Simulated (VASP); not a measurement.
## Te2Mo: single point with r2SCAN

Te2Mo, a slab with vacuum:

```xyz
3
Lattice="3.5970 0.0000 0.0000 -1.7985 3.1151 0.0000 0.0000 0.0000 31.5342" Properties=species:S:1:pos:R:3 pbc="T T T"
Mo    0.0000    2.0767    9.0000
Te    1.7985    1.0384   10.7765
Te    1.7985    1.0384    7.2235
```

This cell differs from its parent crystal: strain +1.0%.

```yaml
Program: VASP 6.6.1
Task: single point
Functional: r2SCAN
Potentials_or_basis: VASP PAW PBE potentials, release 64 (Mo_sv, Te)
Cutoff: 520 eV
k_mesh: 12 × 12 × 1
Occupations: fermi-dirac, width 0.02 eV
Spin: non-collinear spin, zero start, spin-orbit coupling
Starting_moments: "[[0.0, 0.0, 0.0], [0.0, 0.0, 0.0], [0.0, 0.0, 0.0]] μB"
```

```yaml
Largest_force: 0.040 eV/Å
Net_moment: 0.00 μB per cell
Valence_electrons_inside_the_program's_atomic_spheres: Mo 12.32; Te 3.46
```

Forces in eV/Å, atoms in the order of the input:
```
Mo   0.000  0.000  0.000
Te   0.000  0.000  0.040
Te   0.000  0.000 -0.040
```

Moments on the atoms (μB; x, y, z):
```
Mo  0.00 0.00 0.00
Te  0.00 0.00 0.00
Te  0.00 0.00 0.00
```

It took 83 min on 4 MPI ranks on Oxide Virtual Turin-like Processor, on a shared host, peak memory 2.1 GiB a rank.

Caveat: the cell differs from its parent crystal (strain +1.0%); the PAW data sets were made with another functional, which shifts forces and pressure a little.
